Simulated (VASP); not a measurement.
The system is CsH.

```xyz
4
Lattice="5.3394 0.0000 0.0000 -2.6697 4.6240 0.0000 0.0000 0.0000 6.3516" Properties=species:S:1:pos:R:3 pbc="T T T"
Cs    0.0000    3.0827    1.5879
Cs    2.6697    1.5413    4.7637
H     2.6697    1.5413    1.5879
H     0.0000    3.0827    4.7637
```

Base run:

| Item | Value |
| --- | --- |
| Program | VASP 6.6.1 |
| Functional | PBE |
| Potentials or basis | VASP PAW PBE potentials, release 64 (Cs_sv, H) |
| Cutoff | 500 eV |
| k mesh | 6 × 6 × 4 |
| Occupations | gaussian, width 0.01 eV |
| Spin | no spin polarisation |

Its results: band gap on the k mesh 2.96 eV (least direct gap 3.08 eV); pressure 0.1 GPa.

Question: The run is repeated on the same cell with these changes: functional from PBE to r2SCAN; cutoff from 500 eV to 550 eV. What comes out?

Answer: Band gap on the k mesh 3.20 eV (least direct gap 3.37 eV); pressure 0.0 GPa.

Caveats: spin-orbit coupling is left out, which moves the levels of the heavy elements; the PAW data sets were made with another functional, which shifts forces and pressure a little (at least some runs).

A k mesh can miss the band edges.

Wall time of the runs with 4 atoms in the input: PBE single point, 48 s on one MPI rank of Intel Xeon (Emerald Rapids); r2SCAN single point, 4.1 min on one MPI rank of Intel Xeon 8481C. Launch command: `mpirun -np 1 vasp_std > vasp.out`. Each time covers all that its run computed. The hosts were shared, so the times are rough.
